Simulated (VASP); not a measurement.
# Sc3WS2 (an interface model) in VASP: single point with PBEsol+D4

Aim: the single point of Sc3WS2 (an interface model) with PBEsol+D4.

Everything below comes from runs of VASP 6.6.1. Logs are shortened: lines on timing, memory, paths and dates and some standing lists are left out, and cuts for length are marked.

### 1 The cell of the first run

The cell holds layers of an interface, 6 atoms: a = 3.131 Å, b = 3.131 Å, c = 25.103 Å, α = 90.00°, β = 90.00°, γ = 120.00°.

### 2 Single point, PBEsol+D4

The input, INCAR:

```
SYSTEM = Sc3WS2
PREC = Accurate ; ENCUT = 400
EDIFF = 1E-6 ; ISMEAR = 1
SIGMA = 0.1 ; LREAL = .False.
LASPH = .True. ; NELM = 120
ALGO = Normal ; ISIF = 2
LWAVE = .False. ; LCHARG = .False.
LDIPOL = .True. ; IDIPOL = 3
DIPOL = 0.5 0.5 0.515 ; GGA = PS
IVDW = 13 ; NBANDS = 38
GGA_COMPAT = .False. ; NELMDL = -8
```

The input, KPOINTS:

```
Automatic mesh
0
Gamma
  8 8 1
  0 0 0
```

The input, POSCAR:

```
Sc3WS2
1.0
    3.1307378903      0.0000000000      0.0000000000
   -1.5653689451      2.7112985455      0.0000000000
    0.0000000000      0.0000000000     25.1026816510
Sc S W
3 2 1
Direct
    0.3333333333      0.6666666667      0.2788546697
    0.6666666667      0.3333333333      0.3802470790
    0.3333333333      0.6666666667      0.4831866007
    0.3333333333      0.6666666667      0.5867068095
    0.3333333333      0.6666666667      0.7131064789
    0.6666666667      0.3333333333      0.6506578178
```

Potentials or basis: VASP PAW PBE potentials, release 64 (Sc_sv, S, W_sv).

Run with:

```sh
cat potpaw_PBE.64/Sc_sv/POTCAR potpaw_PBE.64/S/POTCAR potpaw_PBE.64/W_sv/POTCAR > POTCAR
mpirun -np 1 vasp_std > vasp.out
```

OUTCAR:

```text
SYSTEM = Sc3WS2
   PREC = Accurate
   ENCUT = 400
   EDIFF = 1E-6
   ISMEAR = 1
   LREAL = .False.
   LASPH = .True.
   NELM = 120
   ISIF = 2
   GGA = PS
   IVDW = 13
   NELMDL = -8

 ion  position               nearest neighbor table
   1  0.333  0.667  0.279-   2 3.12   2 3.12   2 3.12
   2  0.667  0.333  0.380-   1 3.12   1 3.12   1 3.12   3 3.15   3 3.15   3 3.15
   3  0.333  0.667  0.483-   4 2.60   2 3.15   2 3.15   2 3.15
   4  0.333  0.667  0.587-   6 2.42   6 2.42   6 2.42   3 2.60
   5  0.333  0.667  0.713-   6 2.39   6 2.39   6 2.39
   6  0.667  0.333  0.651-   5 2.39   5 2.39   5 2.39   4 2.42   4 2.42   4 2.42

  LATTYP: Found a hexagonal cell.
 ALAT       =     3.1307378903
 C/A-ratio  =     8.0181358295

  Lattice vectors:

 A1 = (   3.1307378903,   0.0000000000,   0.0000000000)
 A2 = (  -1.5653689451,   2.7112985455,   0.0000000000)
 A3 = (   0.0000000000,   0.0000000000,  25.1026816510)

Analysis of symmetry for initial positions (statically):
=====================================================================
 Subroutine PRICEL returns:
 Original cell was already a primitive cell.

 Routine SETGRP: Setting up the symmetry group for a
 hexagonal supercell.

 Subroutine GETGRP returns: Found  6 space group operations
 (whereof  6 operations were pure point group operations)
 out of a pool of 24 trial point group operations.

The static configuration has the point symmetry C_3v.

Analysis of symmetry for dynamics (positions and initial velocities):
=====================================================================
 Subroutine PRICEL returns:
 Original cell was already a primitive cell.

 Routine SETGRP: Setting up the symmetry group for a
 hexagonal supercell.

 Subroutine GETGRP returns: Found  6 space group operations
 (whereof  6 operations were pure point group operations)
 out of a pool of 24 trial point group operations.

The dynamic configuration has the point symmetry C_3v.

 Subroutine INISYM returns: Found  6 space group operations
 (whereof  6 operations are pure point group operations),
 and found     1 'primitive' translations

----------------------------------------------------------------------------------------

                                     Primitive cell

  volume of cell :     213.0807

  direct lattice vectors                    reciprocal lattice vectors
     3.130737890  0.000000000  0.000000000     0.319413517  0.184413480  0.000000000
    -1.565368945  2.711298546  0.000000000     0.000000000  0.368826960  0.000000000
     0.000000000  0.000000000 25.102681651     0.000000000  0.000000000  0.039836381

  length of vectors
     3.130737890  3.130737890 25.102681651     0.368826960  0.368826960  0.039836381

  position of ions in fractional coordinates (direct lattice)
     0.333333333  0.666666667  0.278854670
     0.666666667  0.333333333  0.380247079
     0.333333333  0.666666667  0.483186601
     0.333333333  0.666666667  0.586706810
     0.333333333  0.666666667  0.713106479
     0.666666667  0.333333333  0.650657818

  ion indices of the primitive-cell ions
   primitive index   ion index
                 1           1
                 2           2
                 3           3
                 4           4
                 5           5
                 6           6

----------------------------------------------------------------------------------------

 KPOINTS: Automatic mesh

Automatic generation of k-mesh.
 Grid dimensions read from file:
 generate k-points for:    8    8    1

 Generating k-lattice:

  Cartesian coordinates                     Fractional coordinates (reciprocal lattice)
     0.039926690  0.023051685  0.000000000     0.125000000  0.000000000  0.000000000
     0.000000000  0.046103370  0.000000000     0.000000000  0.125000000  0.000000000
     0.000000000  0.000000000  0.039836381     0.000000000  0.000000000  1.000000000

  Length of vectors
     0.046103370  0.046103370  0.039836381

  Shift w.r.t. Gamma in fractional coordinates (k-lattice)
     0.000000000  0.000000000  0.000000000

 Subroutine IBZKPT returns following result:
 ===========================================

 Found     10 irreducible k-points:

 Following reciprocal coordinates:
            Coordinates               Weight
  0.000000  0.000000  0.000000      1.000000
  0.125000  0.000000  0.000000      6.000000
  0.250000  0.000000  0.000000      6.000000
  0.375000  0.000000  0.000000      6.000000
  0.500000  0.000000  0.000000      3.000000
  0.125000  0.125000  0.000000      6.000000
  0.250000  0.125000  0.000000     12.000000
  0.375000  0.125000  0.000000     12.000000
  0.250000  0.250000  0.000000      6.000000
  0.375000  0.250000  0.000000      6.000000
   k-points           NKPTS =     10   k-points in BZ     NKDIM =     10   number of bands    NBANDS=     38
   number of dos      NEDOS =    301   number of ions     NIONS =      6
   total plane-waves  NPLWV =  67200
   dimension x,y,z NGX =    20 NGY =   20 NGZ =  168
   dimension x,y,z NGXF=    40 NGYF=   40 NGZF=  336
   ions per type =               3   2   1
   NGX,Y,Z   is equivalent  to a cutoff of  10.62, 10.62, 11.13 a.u.
   NGXF,Y,Z  is equivalent  to a cutoff of  21.24, 21.24, 22.25 a.u.
 SYSTEM =  Sc3WS2
   PREC   = accura    normal or accurate (medium, high low for compatibility)
   ISTART =      0    job   : 0-new  1-cont  2-samecut
   ICHARG =      2    charge: 1-file 2-atom 10-const
   ISPIN  =      1    spin polarized calculation?
   LNONCOLLINEAR =      F non collinear calculations
   LSORBIT =      F    spin-orbit coupling
   LASPH  =      T    aspherical Exc in radial PAW
   ENCUT  =  400.0 eV  29.40 Ry    5.42 a.u.   5.11  5.11 40.94*2*pi/ulx,y,z
   NELM   =    120;   NELMIN=  2; NELMDL= -8     # of ELM steps
   EDIFF  = 0.1E-05   stopping-criterion for ELM
   LREAL  =      F    real-space projection
   EDIFFG = 0.1E-04   stopping-criterion for IOM
   NSW    =      0    number of steps for IOM
   IBRION =     -1    ionic relax: 0-MD 1-quasi-New 2-CG
   NFREE  =      0    steps in history (QN), initial steepest desc. (CG)
   ISIF   =      2    stress and relaxation
   ISYM   =      2    0-nonsym 1-usesym 2-fastsym
   POTIM  = 0.5000    time-step for ionic-motion
   TEBEG  =    0.0;   TEEND  =   0.0 temperature during run
   PSTRESS=    0.0 pullay stress
   NELECT =      59.0000    total number of electrons
   NUPDOWN=      -1.0000    fix difference up-down
   EMIN   =  10.00;   EMAX   =-10.00  energy-range for DOS
   EFERMI =   0.00;   METHOD = LEGACY
   ISMEAR =     1;   SIGMA  =   0.10  broadening in eV -4-tet -1-fermi 0-gaus
   EFERMI_NEDOS =   21; number of points for ismear=-14 and -15
   IALGO  =     38    algorithm
   IMIX   =      4    mixing-type and parameters
     AMIX     =   0.40;   BMIX     =  1.00
     AMIX_MAG =   1.60;   BMIX_MAG =  1.00
  volume/ion in A,a.u.               =      35.51       239.66
  Fermi-wavevector in a.u.,A,eV,Ry     =   1.067032  2.016398 15.491012  1.138557
  Thomas-Fermi vector in A             =   2.202635
   LORBIT       =      0    0 simple, 1 ext, 2 COOP (PROOUT), +10 PAW based schemes
   GGA     = PS    functional components
   LHFCALC =     F    Hartree Fock is set to
   AEXX    =    0.0000 exact exchange contribution
   IVDW    =    13    specifies the selected vdW correction
   LEPSILON=     F    determine dielectric tensor
   LRPA    =     F    only Hartree local field effects (RPA)
 non-spin polarized calculation
 Methfessel and Paxton  Order N= 1 SIGMA  =   0.10
  energy-cutoff  :      400.00
  volume of cell :      213.08
 maximum number of plane-waves:      3893
   NGX = 11   NGY = 11   NGZ = 81

 dipolmoment           0.000000      0.000000     -0.016562 electrons x Angstroem

 number of electron      59.0000003 magnetization

 dipolmoment           0.000000      0.000000      0.037625 electrons x Angstroem

 Free energy of the ion-electron system (eV)
  ---------------------------------------------------
  ext. energy  EPLUGINS =         0.00000000
  ---------------------------------------------------
  free energy    TOTEN  =       -44.02263544 eV

  energy without entropy =      -44.02477090  energy(sigma->0) =      -44.02334726

 E-fermi :   1.6606     XC(G=0):  -6.5234

 val. band max:        1.6222510768   @ k =   0.2500   0.2500   0.0000
 cond. band min:       1.6950394847   @ k =   0.0000   0.0000   0.0000
 fundamental gap:      0.0727884079
 Fermi energy:         1.6605555412

 k-point     1 :       0.0000    0.0000    0.0000
  band No.  band energies     occupation
      1     -73.4909      2.00000
      2     -47.5972      2.00000
      3     -47.3893      2.00000
      4     -47.0641      2.00000
      5     -37.7786      2.00000
      6     -37.5770      2.00000
[... 30 lines left out ...]
     37       3.3761     -0.00000
     38       3.4989     -0.00000

 k-point     2 :       0.1250    0.0000    0.0000
  band No.  band energies     occupation
      1     -73.4877      2.00000
      2     -47.5872      2.00000
      3     -47.3791      2.00000
      4     -47.0545      2.00000
      5     -37.7678      2.00000
      6     -37.6369      2.00000
[... 30 lines left out ...]
     37       3.5137     -0.00000
     38       3.5337     -0.00000

 k-point     3 :       0.2500    0.0000    0.0000
  band No.  band energies     occupation
      1     -73.4802      2.00000
      2     -47.5628      2.00000
      3     -47.3545      2.00000
      4     -47.0314      2.00000
      5     -37.7791      2.00000
      6     -37.7413      2.00000
[... 30 lines left out ...]
     37       3.6901      0.00000
[... 207 lines left out ...]
 k-point     9 :       0.2500    0.2500    0.0000
  band No.  band energies     occupation
      1     -73.4695      2.00000
      2     -47.5281      2.00000
      3     -47.3194      2.00000
      4     -46.9984      2.00000
      5     -37.9014      2.00000
      6     -37.7469      2.00000
[... 30 lines left out ...]
     37       3.6423     -0.00000
     38       3.8945      0.00000

 k-point    10 :       0.3750    0.2500    0.0000
  band No.  band energies     occupation
      1     -73.4672      2.00000
      2     -47.5209      2.00000
      3     -47.3121      2.00000
      4     -46.9916      2.00000
      5     -37.9057      2.00000
      6     -37.7932      2.00000
[... 30 lines left out ...]
     37       3.7763      0.00000
     38       3.9551      0.00000

------------------------ aborting loop because EDIFF is reached ----------------------------------------

 vacuum level on the upper side and lower side of the slab       (xc-potential included)         0.236        -0.602

  DFT-D4 for vdW energy calculation

  Edisp (eV):   -1.10468

  FORCE on cell =-STRESS in cart. coord.  units (eV):
  Direction    XX          YY          ZZ          XY          YZ          ZX
  --------------------------------------------------------------------------------------
  -------------------------------------------------------------------------------------
  Total       1.03765     1.03765     0.08677     0.00000     0.00000     0.00000
  in kB       7.80219     7.80219     0.65247     0.00000     0.00000     0.00000
  external pressure =        5.42 kB  Pullay stress =        0.00 kB

 VOLUME and BASIS-vectors are now :
 -----------------------------------------------------------------------------
  energy-cutoff  :      400.00
  volume of cell :      213.08
      direct lattice vectors                 reciprocal lattice vectors
     3.130737890  0.000000000  0.000000000     0.319413517  0.184413480  0.000000000
    -1.565368945  2.711298546  0.000000000     0.000000000  0.368826960  0.000000000
     0.000000000  0.000000000 25.102681651     0.000000000  0.000000000  0.039836381

 POSITION                                       TOTAL-FORCE (eV/Angst)
 -----------------------------------------------------------------------------------
     -0.00000      1.80753      7.00000         0.000000     -0.000000     -0.004365
      1.56537      0.90377      9.54522         0.000000     -0.000000     -0.002086
     -0.00000      1.80753     12.12928         0.000000     -0.000000     -0.017357
     -0.00000      1.80753     14.72791         0.000000     -0.000000     -0.004010
     -0.00000      1.80753     17.90088         0.000000     -0.000000      0.024534
      1.56537      0.90377     16.33326        -0.000000      0.000000      0.003282
 -----------------------------------------------------------------------------------
    total drift:                               -0.000000     -0.000000      0.000934

  FREE ENERGIE OF THE ION-ELECTRON SYSTEM (eV)
  ---------------------------------------------------
  free  energy   TOTEN  =       -45.1273170102 eV

  energy  without entropy=      -45.1294524754  energy(sigma->0) =      -45.12802883

 vacuum level on the upper side and lower side of the slab         5.970         5.089
```

Run time: 6.6 min. Hardware: 1 thread of Intel Xeon (Emerald Rapids), shared host; peak memory 0.27 GiB.

Results:

* Free energy: -45.1273 eV
* Largest force: 0.025 eV/Å
* Band gap on the k mesh: zero (an odd number of electrons rules out a gap without spin polarisation)
* Dispersion energy per atom: -0.184 eV

Forces in eV/Å, atoms in the order of the input:
```
Sc   0.000  0.000 -0.004
Sc   0.000  0.000 -0.002
Sc   0.000  0.000 -0.017
S    0.000  0.000 -0.004
S    0.000  0.000  0.025
W    0.000  0.000  0.003
```

Caveat: the PAW data sets were made with another functional, which shifts forces and pressure a little; spin-orbit coupling is left out, which moves the levels of the heavy elements.

The gap in the log of VASP goes by the Fermi energy; the results here count the filled bands.